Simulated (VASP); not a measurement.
Runs of VASP 6.6.1 on C. The structure is that of space group Fd-3m (No. 227), or close to it. The cells are those of the table. 

| task | cell | cutoff (eV) | gap on the mesh (eV) | pressure (GPa) |
| --- | --- | --- | --- | --- |
| electric field gradients | a = 2.550 Å, angles 60.0°, 2 atoms | 520 | 4.07 | -11.6 |
| electric field gradients | a = 2.500 Å, angles 60.0°, 2 atoms | 520 | 4.20 | 14.7 |
| single point | a = 2.525 Å, angles 60.0°, 2 atoms | 600 | 4.13 | (a) |
| electric field gradients | a = 2.525 Å, angles 60.0°, 2 atoms | 520 | 4.13 | (b) |
| electric field gradients | a = 2.474 Å, angles 60.0°, 2 atoms | 520 | 4.27 | 30.7 |

Alike in all rows: level PBE; potentials or basis VASP PAW PBE potentials, release 64 (C); no spin polarisation; k mesh 13 × 13 × 13; smearing fermi-dirac 0.05 eV.

Estimate the missing entries.

(a) 0.0; (b) 0.7.

A k mesh can miss the band edges.

Cost: 5 timed runs behind this (inputs of 2 atoms) took 9.5 to 13 s of wall time each (median 10 s), on one MPI rank of AMD EPYC 7R43 (Zen 3) or Intel Xeon 6975P-C. Of these: PBE single point, 13 s. Launch command: `mpirun -np 1 vasp_std > vasp.out`. The hosts were shared with other jobs.
